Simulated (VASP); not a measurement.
**Sn: relaxation of cell and atoms with LDA**

The system is Sn.

```
Sn
1.0
     4.57264    0.00000    0.00000
     2.28632    3.96002    0.00000
     2.28632    1.32001    3.73354
Sn
2
Direct
  0.00000 0.00000 0.00000
  0.25000 0.25000 0.25000
```

This isn't the form of Sn at room conditions, which is tetragonal (white tin).

```yaml
Program: VASP 6.6.1
Task: relaxation of cell and atoms
Functional: LDA
Potentials_or_basis: VASP PAW LDA potentials, release 64 (Sn_d)
Cutoff: 500 eV
k_mesh: 7 × 7 × 7
Occupations: gaussian, width 0.1 eV
Spin: no spin polarisation
Dipole_correction: no
Further_INCAR_settings: ALGO = Normal; EDIFF = 1e-07; IBRION = 2; EDIFFG = -0.03; NSW = 50; ISIF = 3
```

| Quantity | Value |
| --- | --- |
| Relaxed volume | 33.96 Å³/atom |
| Relaxed cell | a = 4.580 Å, b = 4.580 Å, c = 4.580 Å, α = 60.00°, β = 60.00°, γ = 60.00° |
| Space group after relaxing (to 0.1 Å) | Fd-3m (No. 227) |
| Energy gained by relaxing | 0.1 meV/atom |
| Ionic steps | 2 |
| Pressure after relaxing | 0.0 GPa |
| Band gap on the k mesh | zero (bands 14 and 15 overlap by 0.14 eV) |

The path:
```
step  energy change (eV)  largest force (eV/Å)  pressure (GPa)  volume (Å³)
   1              0.0000                0.0000            0.15        67.61
   2             -0.0001                0.0000           -0.05        67.92
```

Final structure:
```xyz
2
Lattice="4.5796 0.0000 0.0000 2.2898 3.9661 0.0000 2.2898 1.3220 3.7393" Properties=species:S:1:pos:R:3 pbc="T T T"
Sn    2.2898    1.3220    3.7393
Sn    2.2898    1.3220    0.9348
```

Levels at points of the mesh, in eV from the Fermi level:
| k point | band 11 | band 12 | band 13 | band 14 | band 15 | band 16 | band 17 | band 18 |
| --- | --- | --- | --- | --- | --- | --- | --- | --- |
| (0.00, 0.00, 0.00) | -10.59 | -0.65 | 0.19 | 0.19 | 0.19 | 2.25 | 2.25 | 2.25 |

Run time: 65 s on 1 thread of Intel Xeon 8481C (shared host), peak memory 0.18 GiB.

Caveat: spin-orbit coupling is left out, which moves the levels of the heavy elements.
